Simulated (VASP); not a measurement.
# Al in VASP: single point with PBEsol

Aim: the single point of Al with PBEsol.

All numbers are computed with VASP 6.6.1; they aren't measurements. Logs are shortened: lines on timing, memory, paths and dates and some standing lists are left out, and cuts for length are marked.

### 1 The cell of the first run

The cell holds a slab with vacuum, 4 atoms: a = 2.880 Å, b = 2.880 Å, c = 25.926 Å, α = 90.00°, β = 90.00°, γ = 90.00°.

### 2 Single point, PBEsol

Contents of INCAR:

```
SYSTEM = Al
  ALGO = Normal
  DIPOL = 0.5 0.5 0.660
  EDIFF = 1E-6
  ENCUT = 400
  GGA = PS
  GGA_COMPAT = .FALSE.
  IDIPOL = 3
  ISIF = 2
  ISMEAR = 1
  LASPH = .TRUE.
  LCHARG = .TRUE.
  LDIPOL = .TRUE.
  LELF = .TRUE.
  LREAL = .FALSE.
  LVACPOTAV = .TRUE.
  LVHAR = .TRUE.
  LWAVE = .FALSE.
  NBANDS = 14
  NELM = 120
  NELMDL = -8
  PREC = Accurate
  SIGMA = 0.1
```

Contents of KPOINTS:

```
k-points
0
G
  12 12 1
  0 0 0
```

Contents of POSCAR:

```
Al
1.0
    2.8803559654      0.0000000000      0.0000000000
    0.0000000000      2.8803559654      0.0000000000
    0.0000000000      0.0000000000     25.9261390167
Al
4
Direct
    0.0000000000      0.0000000000      0.5464255968
    0.5000000000      0.5000000000      0.6211355911
    0.0000000000      0.0000000000      0.6968799515
    0.5000000000      0.5000000000      0.7741100421
```

Potentials or basis: VASP PAW PBE potentials, release 64 (Al).

Launch:

```bash
$ cat potpaw_PBE.64/Al/POTCAR > POTCAR
$ mpirun -np 1 vasp_std > vasp.out
```

OUTCAR:

```text
SYSTEM = Al
   EDIFF = 1E-6
   ENCUT = 400
   GGA = PS
   ISIF = 2
   ISMEAR = 1
   LASPH = .TRUE.
   LREAL = .FALSE.
   NELM = 120
   NELMDL = -8
   PREC = Accurate

 ion  position               nearest neighbor table
   1  0.000  0.000  0.546-   2 2.81   2 2.81   2 2.81   2 2.81
   2  0.500  0.500  0.621-   1 2.81   1 2.81   1 2.81   1 2.81   3 2.83   3 2.83   3 2.83   3 2.83

   3  0.000  0.000  0.697-   2 2.83   2 2.83   2 2.83   2 2.83   4 2.86   4 2.86   4 2.86   4 2.86

   4  0.500  0.500  0.774-   3 2.86   3 2.86   3 2.86   3 2.86

  LATTYP: Found a simple tetragonal cell.
 ALAT       =     2.8803559654
 C/A-ratio  =     9.0010190852

  Lattice vectors:

 A1 = (   2.8803559654,   0.0000000000,   0.0000000000)
 A2 = (   0.0000000000,   2.8803559654,   0.0000000000)
 A3 = (   0.0000000000,   0.0000000000,  25.9261390167)

Analysis of symmetry for initial positions (statically):
=====================================================================
 Subroutine PRICEL returns:
 Original cell was already a primitive cell.

 Routine SETGRP: Setting up the symmetry group for a
 simple tetragonal supercell.

 Subroutine GETGRP returns: Found  8 space group operations
 (whereof  8 operations were pure point group operations)
 out of a pool of 16 trial point group operations.

The static configuration has the point symmetry C_4v.

Analysis of symmetry for dynamics (positions and initial velocities):
=====================================================================
 Subroutine PRICEL returns:
 Original cell was already a primitive cell.

 Routine SETGRP: Setting up the symmetry group for a
 simple tetragonal supercell.

 Subroutine GETGRP returns: Found  8 space group operations
 (whereof  8 operations were pure point group operations)
 out of a pool of 16 trial point group operations.

The dynamic configuration has the point symmetry C_4v.

 Subroutine INISYM returns: Found  8 space group operations
 (whereof  8 operations are pure point group operations),
 and found     1 'primitive' translations

----------------------------------------------------------------------------------------

                                     Primitive cell

  volume of cell :     215.0949

  direct lattice vectors                    reciprocal lattice vectors
     2.880355965  0.000000000  0.000000000     0.347179311  0.000000000  0.000000000
     0.000000000  2.880355965  0.000000000     0.000000000  0.347179311  0.000000000
     0.000000000  0.000000000 25.926139017     0.000000000  0.000000000  0.038571112

  length of vectors
     2.880355965  2.880355965 25.926139017     0.347179311  0.347179311  0.038571112

  position of ions in fractional coordinates (direct lattice)
     0.000000000  0.000000000  0.546425597
     0.500000000  0.500000000  0.621135591
     0.000000000  0.000000000  0.696879952
     0.500000000  0.500000000  0.774110042

  ion indices of the primitive-cell ions
   primitive index   ion index
                 1           1
                 2           2
                 3           3
                 4           4

----------------------------------------------------------------------------------------

 KPOINTS: k-points

Automatic generation of k-mesh.
 Grid dimensions read from file:
 generate k-points for:   12   12    1

 Generating k-lattice:

  Cartesian coordinates                     Fractional coordinates (reciprocal lattice)
     0.028931609  0.000000000  0.000000000     0.083333333  0.000000000  0.000000000
     0.000000000  0.028931609  0.000000000     0.000000000  0.083333333  0.000000000
     0.000000000  0.000000000  0.038571112     0.000000000  0.000000000  1.000000000

  Length of vectors
     0.028931609  0.028931609  0.038571112

  Shift w.r.t. Gamma in fractional coordinates (k-lattice)
     0.000000000  0.000000000  0.000000000

 Subroutine IBZKPT returns following result:
 ===========================================

 Found     28 irreducible k-points:

 Following reciprocal coordinates:
            Coordinates               Weight
  0.000000  0.000000  0.000000      1.000000
  0.083333  0.000000  0.000000      4.000000
  0.166667  0.000000  0.000000      4.000000
  0.250000  0.000000  0.000000      4.000000
  0.333333  0.000000  0.000000      4.000000
  0.416667  0.000000  0.000000      4.000000
[... 16 lines left out ...]
  0.333333  0.333333  0.000000      4.000000
  0.416667  0.333333  0.000000      8.000000
 [... further k-points ...]
   k-points           NKPTS =     28   k-points in BZ     NKDIM =     28   number of bands    NBANDS=     14
   number of dos      NEDOS =    301   number of ions     NIONS =      4
   total plane-waves  NPLWV =  72000
   dimension x,y,z NGX =    20 NGY =   20 NGZ =  180
   dimension x,y,z NGXF=    40 NGYF=   40 NGZF=  360
   ions per type =               4
   NGX,Y,Z   is equivalent  to a cutoff of  11.54, 11.54, 11.54 a.u.
   NGXF,Y,Z  is equivalent  to a cutoff of  23.09, 23.09, 23.08 a.u.
 SYSTEM =  Al
   PREC   = accura    normal or accurate (medium, high low for compatibility)
   ISTART =      0    job   : 0-new  1-cont  2-samecut
   ICHARG =      2    charge: 1-file 2-atom 10-const
   ISPIN  =      1    spin polarized calculation?
   LNONCOLLINEAR =      F non collinear calculations
   LSORBIT =      F    spin-orbit coupling
   LASPH  =      T    aspherical Exc in radial PAW
   ENCUT  =  400.0 eV  29.40 Ry    5.42 a.u.   4.70  4.70 42.28*2*pi/ulx,y,z
   NELM   =    120;   NELMIN=  2; NELMDL= -8     # of ELM steps
   EDIFF  = 0.1E-05   stopping-criterion for ELM
   LREAL  =      F    real-space projection
   EDIFFG = 0.1E-04   stopping-criterion for IOM
   NSW    =      0    number of steps for IOM
   IBRION =     -1    ionic relax: 0-MD 1-quasi-New 2-CG
   NFREE  =      0    steps in history (QN), initial steepest desc. (CG)
   ISIF   =      2    stress and relaxation
   ISYM   =      2    0-nonsym 1-usesym 2-fastsym
   POTIM  = 0.5000    time-step for ionic-motion
   TEBEG  =    0.0;   TEEND  =   0.0 temperature during run
   PSTRESS=    0.0 pullay stress
   NELECT =      12.0000    total number of electrons
   NUPDOWN=      -1.0000    fix difference up-down
   EMIN   =  10.00;   EMAX   =-10.00  energy-range for DOS
   EFERMI =   0.00;   METHOD = LEGACY
   ISMEAR =     1;   SIGMA  =   0.10  broadening in eV -4-tet -1-fermi 0-gaus
   EFERMI_NEDOS =   21; number of points for ismear=-14 and -15
   IALGO  =     38    algorithm
   IMIX   =      4    mixing-type and parameters
     AMIX     =   0.40;   BMIX     =  1.00
     AMIX_MAG =   1.60;   BMIX_MAG =  1.00
  volume/ion in A,a.u.               =      53.77       362.88
  Fermi-wavevector in a.u.,A,eV,Ry     =   0.625545  1.182109  5.324048  0.391306
  Thomas-Fermi vector in A             =   1.686488
   LORBIT       =      0    0 simple, 1 ext, 2 COOP (PROOUT), +10 PAW based schemes
   GGA     = PS    functional components
   LHFCALC =     F    Hartree Fock is set to
   AEXX    =    0.0000 exact exchange contribution
   IVDW    =     0    specifies the selected vdW correction
   LEPSILON=     F    determine dielectric tensor
   LRPA    =     F    only Hartree local field effects (RPA)
 non-spin polarized calculation
 Methfessel and Paxton  Order N= 1 SIGMA  =   0.10
  energy-cutoff  :      400.00
  volume of cell :      215.09
 maximum number of plane-waves:      3977
 NGX is ok and might be reduce to    20

 dipolmoment           0.000000      0.000000      0.030044 electrons x Angstroem

 number of electron      12.0000000 magnetization

 dipolmoment           0.000000      0.000000     -0.000763 electrons x Angstroem

 Free energy of the ion-electron system (eV)
  ---------------------------------------------------
  ext. energy  EPLUGINS =         0.00000000
  ---------------------------------------------------
  free energy    TOTEN  =       -15.19788963 eV

  energy without entropy =      -15.19392220  energy(sigma->0) =      -15.19656715

 E-fermi :  -0.4487     XC(G=0):  -3.9125

 val. band max:       -0.4528805364   @ k =   0.5000   0.4167   0.0000
 cond. band min:      -0.4342042327   @ k =   0.5000   0.5000   0.0000
 fundamental gap:      0.0186763037
 Fermi energy:        -0.4487372746

 k-point     1 :       0.0000    0.0000    0.0000
  band No.  band energies     occupation
      1     -11.2392      2.00000
      2      -9.8074      2.00000
      3      -7.5419      2.00000
      4      -4.6273      2.00000
      5      -2.3051      2.00000
      6       1.2085     -0.00000
      7       3.1014      0.00000
      8       3.8938      0.00000
      9       3.9546      0.00000
     10       4.9298      0.00000
     11       5.1147      0.00000
     12       5.1147      0.00000
     13       5.1948      0.00000
     14       5.2004      0.00000

 k-point     2 :       0.0833    0.0000    0.0000
  band No.  band energies     occupation
      1     -11.1157      2.00000
      2      -9.6850      2.00000
      3      -7.4209      2.00000
      4      -4.5071      2.00000
      5      -2.1908      2.00000
      6       1.3134     -0.00000
      7       2.8678      0.00000
      8       3.2210      0.00000
      9       4.0206      0.00000
     10       4.0654      0.00000
     11       4.1851      0.00000
     12       5.2206      0.00000
     13       5.3225      0.00000
     14       5.3246      0.00000
[... 343 lines left out ...]
      1      -7.3440      2.00000
      2      -5.9447      2.00000
      3      -3.7246      2.00000
      4      -2.2802      2.00000
      5      -1.0601      2.00000
      6      -0.9556      2.00000
      7      -0.7065      2.00163
      8       0.4510     -0.00000
      9       1.1700     -0.00000
     10       1.3901     -0.00000
     11       2.7295      0.00000
     12       3.9834      0.00000
     13       3.9993      0.00000
     14       4.9658      0.00000

 k-point    24 :       0.4167    0.3333    0.0000
  band No.  band energies     occupation
      1      -6.2721      2.00000
      2      -4.8841      2.00000
      3      -3.5097      2.00000
      4      -2.6785      2.00000
      5      -2.1526      2.00000
      6      -0.4310      0.70521
      7      -0.0946     -0.00001
      8       0.3319     -0.00000
      9       0.9670     -0.00000
     10       2.1559      0.00000
     11       2.3659      0.00000
     12       3.0715      0.00000
     13       3.1699      0.00000
     14       3.6460      0.00000

 [... further k-points ...]

------------------------ aborting loop because EDIFF is reached ----------------------------------------

  FORCE on cell =-STRESS in cart. coord.  units (eV):
  Direction    XX          YY          ZZ          XY          YZ          ZX
  --------------------------------------------------------------------------------------
  -------------------------------------------------------------------------------------
  Total       -2.1730282     -2.1730282      0.5820213      0.0000000      0.0000000      0.0000000
  in kB      -16.1862322    -16.1862322      4.3353011      0.0000000      0.0000000      0.0000000
  external PRESSURE =      -9.3457211 kB  Pullay stress =       0.0000000 kB

 VOLUME and BASIS-vectors are now :
 -----------------------------------------------------------------------------
  energy-cutoff  :      400.00
  volume of cell :      215.09
      direct lattice vectors                 reciprocal lattice vectors
     2.880355965  0.000000000  0.000000000     0.347179311  0.000000000  0.000000000
     0.000000000  2.880355965  0.000000000     0.000000000  0.347179311  0.000000000
     0.000000000  0.000000000 25.926139017     0.000000000  0.000000000  0.038571112

 POSITION                                       TOTAL-FORCE (eV/Angst)
 -----------------------------------------------------------------------------------
      0.00000      0.00000     14.16671         0.000000      0.000000     -0.223291
      1.44018      1.44018     16.10365         0.000000     -0.000000      0.216179
      0.00000      0.00000     18.06741         0.000000     -0.000000     -0.065621
      1.44018      1.44018     20.06968         0.000000      0.000000      0.072734
 -----------------------------------------------------------------------------------
    total drift:                                0.000000     -0.000000      0.000005

  FREE ENERGIE OF THE ION-ELECTRON SYSTEM (eV)
  ---------------------------------------------------
  free  energy   TOTEN  =       -15.1978896267 eV

  energy  without entropy=      -15.1939222012  energy(sigma->0) =      -15.19656715

 vacuum level on the upper side and lower side of the slab         3.834         3.850
```

Run time: 2.3 min. Hardware: 1 thread of Intel Xeon 8481C, shared host; peak memory 0.26 GiB.

What came out:

```
Free energy            : -15.1979 eV
Largest force          : 0.223 eV/Å
Band gap on the k mesh : zero (bands 6 and 7 overlap by 2.84 eV)
```

Forces on the atoms (eV/Å):
```
Al   0.000  0.000 -0.223
Al   0.000  0.000  0.216
Al   0.000  0.000 -0.066
Al   0.000  0.000  0.073
```

Levels at points of the mesh, in eV from the Fermi level:
```tsv
k point	band 3	band 4	band 5	band 6	band 7	band 8	band 9	band 10
(0.00, 0.00, 0.00)	-7.09	-4.18	-1.86	1.66	3.55	4.34	4.40	5.38
(0.50, 0.00, 0.00)	-5.02	-5.00	-2.83	-2.80	0.06	0.08	2.40	2.43
(0.50, 0.50, 0.00)	-1.48	-1.42	-1.42	-1.42	0.01	0.06	0.71	0.71
```

Caveat: the PAW data sets were made with another functional, which shifts forces and pressure a little.
